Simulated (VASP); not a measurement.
**Ti4CuS8: single point with PBE**

The system is Ti4CuS8, a slab with vacuum.

```
Ti S Cu
1.0
     6.82000    0.00000    0.00000
    -3.41000    5.90629    0.00000
     0.00000    0.00000   14.90000
Ti S Cu
4 8 1
Direct
  0.00355 0.00320 0.16827
  0.00029 0.50156 0.15539
  0.49864 0.00321 0.16827
  0.49864 0.49829 0.16827
  0.33358 0.16825 0.26472
  0.16858 0.33324 0.07004
  0.33986 0.67139 0.26594
  0.16858 0.83826 0.07004
  0.83043 0.16196 0.26595
  0.66357 0.33325 0.07004
  0.83041 0.67141 0.26595
  0.66691 0.83491 0.07542
  0.00023 0.50159 0.33062
```

```yaml
Program: VASP 6.6.1
Task: single point
Functional: PBE
Potentials_or_basis: VASP PAW PBE potentials, release 64 (Ti_sv, S, Cu)
Cutoff: 520 eV
k_mesh: 3 × 3 × 1
Occupations: gaussian, width 0.05 eV
Spin: no spin polarisation
```

The largest force is 0.028 eV/Å.

Forces in eV/Å, atoms in the order of the input:
```
Ti   0.004  0.002 -0.010
Ti   0.000  0.000  0.003
Ti  -0.004  0.002 -0.010
Ti   0.000 -0.004 -0.010
S    0.000  0.000  0.010
S    0.002 -0.001 -0.001
S    0.013  0.008 -0.001
S    0.000  0.003 -0.001
S    0.000 -0.015 -0.001
S   -0.002 -0.001 -0.001
S   -0.012  0.008 -0.001
S    0.000  0.000 -0.005
Cu   0.001 -0.001  0.028
```

Levels at points of the mesh, in eV from the Fermi level:
| k point | band 49 | band 50 | band 51 | band 52 | band 53 | band 54 | band 55 | band 56 | band 57 | band 58 |
| --- | --- | --- | --- | --- | --- | --- | --- | --- | --- | --- |
| (0.00, 0.00, 0.00) | -1.65 | -1.36 | -1.36 | -0.16 | -0.16 | -0.12 | -0.10 | -0.10 | 0.36 | 0.36 |

Wall time 6.4 min on 1 thread of AMD EPYC 9R45 96-Core Processor (Zen 5), on a shared host, peak memory 0.72 GiB.

With open d or f shells a metallic result of PBE can be an artefact of self-interaction; +U or a hybrid may open a gap.
